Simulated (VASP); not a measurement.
Wanted: the native input for a VASP 6.6.1 run.

```
Task                    : single point
Functional              : PBE
Potentials or basis     : VASP PAW PBE potentials, release 64 (Ga_d, N)
Cutoff                  : 520 eV
k mesh                  : 8 × 6 × 1
Occupations             : fermi-dirac, width 0.02 eV
Spin                    : no spin polarisation
Dipole correction       : yes
k mesh for the DOS      : 12 × 9 × 1
Occupations for the DOS : tetrahedron
Further INCAR settings  : ALGO = Normal; EDIFF = 1e-06
```

GaN, a slab with vacuum:

```
Ga N
1.0
     3.21627    0.00000    0.00000
     0.00000    4.54849    0.00000
     0.00000    0.00000   20.82440
Ga N
4 4
Direct
  0.00000 0.87500 0.38416
  0.50000 0.37500 0.46139
  0.00000 0.87500 0.53861
  0.50000 0.37500 0.61584
  0.50000 0.62500 0.38416
  0.00000 0.12500 0.46139
  0.50000 0.62500 0.53861
  0.00000 0.12500 0.61584
```

These files were run (other wordings do the same):

POSCAR

```
GaN
1.0
    3.2162655415      0.0000000000      0.0000000000
    0.0000000000      4.5484863490      0.0000000000
    0.0000000000      0.0000000000     20.8244000000
Ga N
4 4
Direct
    0.0000000000      0.8750000000      0.3841647704
    0.5000000000      0.3750000000      0.4613882565
    0.0000000000      0.8750000000      0.5386117431
    0.5000000000      0.3750000000      0.6158352296
    0.5000000000      0.6250000000      0.3841647704
    0.0000000000      0.1250000000      0.4613882565
    0.5000000000      0.6250000000      0.5386117431
    0.0000000000      0.1250000000      0.6158352296
```

INCAR.step1

```
PREC = Accurate
ENCUT = 520
EDIFF = 1E-6
ISMEAR = -1
SIGMA = 0.02
LREAL = F
LASPH = T
NELM = 60
ALGO = Normal
ISIF = 2
LWAVE = F
LCHARG = T
LDIPOL = T
IDIPOL = 3
DIPOL = 0.5 0.5 0.500
GGA = PE
NBANDS = 46
```

KPOINTS.step1

```
regular mesh
0
Gamma
  8 6 1
```

INCAR.step2

```
PREC = Accurate
ENCUT = 520
EDIFF = 1E-6
ISMEAR = -5
SIGMA = 0.02
LREAL = F
LASPH = T
NELM = 60
ALGO = Normal
ISIF = 2
LWAVE = F
LCHARG = F
LDIPOL = T
IDIPOL = 3
DIPOL = 0.5 0.5 0.500
GGA = PE
LORBIT = 10
NEDOS = 2001
ICHARG = 11
```

KPOINTS.step2

```
regular mesh
0
Gamma
  12 9 1
```

Potentials or basis: VASP PAW PBE potentials, release 64 (Ga_d, N).

The run is started by

```console
$ cat potpaw_PBE.64/Ga_d/POTCAR potpaw_PBE.64/N/POTCAR > POTCAR
$ cp INCAR.step1 INCAR
$ cp KPOINTS.step1 KPOINTS
$ mpirun -np 1 vasp_std > vasp.out
$ cp INCAR.step2 INCAR
$ cp KPOINTS.step2 KPOINTS
$ mpirun -np 1 vasp_std > vasp.out
```

It gave:

```
Valence electrons inside the program's atomic spheres : Ga 11.64, 11.79 (each value once); N 3.62, 3.71 (each value once)
```

Run time: 9.8 min on 1 thread of Intel(R) Xeon(R) 6975P-C (Granite Rapids) (shared host), peak memory 0.53 GiB.
